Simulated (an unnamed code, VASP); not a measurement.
## PtS2: VASP beside the unnamed code

Contents of INCAR:

```
PREC = Accurate ; ENCUT = 400
EDIFF = 1E-6 ; ISMEAR = 0
SIGMA = 0.05 ; LREAL = False
LASPH = True ; NELM = 120
ALGO = Normal ; ISIF = 2
LWAVE = False ; LCHARG = False
LDIPOL = True ; IDIPOL = 3
DIPOL = 0.5 0.5 0.395 ; GGA = PE
IVDW = 12 ; NBANDS = 31
GGA_COMPAT = False ; NELMDL = -8
```

The input KPOINTS:

```
Automatic mesh
0
Gamma
  9 9 1
```

Contents of POSCAR:

```
PtS2
1.0
    3.5412332590      0.0000000000      0.0000000000
   -1.7706166295      3.0667979630      0.0000000000
    0.0000000000      0.0000000000     22.4677897728
Pt S
2 4
Direct
    0.0000000000      0.0000000000      0.2555635201
    0.0000000000      1.0000000000      0.5348030425
    0.3333333333      0.6666666667      0.3108403166
    0.6666666667      0.3333333333      0.2002867236
    0.3333333333      1.6666666667      0.5900798390
    0.6666666667      1.3333333333      0.4795262460
```

Input for the unnamed code:

```yaml
crystal:
  lattice:
    - [3.541233259, 0.0, 0.0]
    - [-1.7706166295, 3.066797963, 0.0]
    - [0.0, 0.0, 22.4677897728]
  atoms:
    - { symbol: Pt, position: [0.0, 0.0, 0.2555635201] }
    - { symbol: S, position: [0.3333333333, 0.6666666667, 0.3108403166] }
    - { symbol: S, position: [0.6666666667, 0.3333333333, 0.2002867236] }
    - { symbol: Pt, position: [0.0, 1.0, 0.5348030425] }
    - { symbol: S, position: [0.3333333333, 1.6666666667, 0.590079839] }
    - { symbol: S, position: [0.6666666667, 1.3333333333, 0.479526246] }
basis:
  ecutwfc: 420
kpoints:
  mp_grid: { grid: [9, 9, 1] }
hamiltonian:
  xc: pbe
  dispersion: d3bj
scf:
  occupations: { method: gaussian, width: 0.05 }
output:
  forces: true
  eigenvalues: true
efield:
  axis: 3
  dipole_correction: true
  ramp_width: 0.04
```

Alike in both runs: task single point; functional PBE; dispersion D3(BJ); k mesh 9 × 9 × 1; occupations gaussian, width 0.05 eV; no spin polarisation.

```csv
,VASP,unnamed code
version,VASP 6.6.1,unnamed code
potentials or method,"VASP PAW PBE potentials, release 64 (Pt, S), cutoff 400 eV","scalar-relativistic, plane waves, PAW"
valence electrons in the cell,44,60
```

VASP gave:

- gap on the k mesh at the Fermi level (eV): 1.61
- least direct gap on the mesh (eV): 1.70
- rms of the force components (eV/Å): 0.025

Question: Which values does the unnamed code return?

Answer: gap on the k mesh at the Fermi level (eV): 1.60; least direct gap on the mesh (eV): 1.69; rms of the force components (eV/Å): 0.029.

VASP's potentials hold 44 valence electrons a cell and the unnamed code's 60, so a difference there can come from the potentials and not from the codes.

Spin-orbit coupling is off throughout.

Cost of the runs:

- unnamed code: 5.9 s of wall time on 4 threads of an Arm Neoverse N1, started by `dft run input.yaml --threads 4 --pin off --max-ram 12288MiB --backend cpu --events-out ev --progress --plain --runs-dir out`.

Each run was timed once on a host shared with other jobs, which can slow it. A run may also have computed things that aren't shown. The unnamed code was a development build.
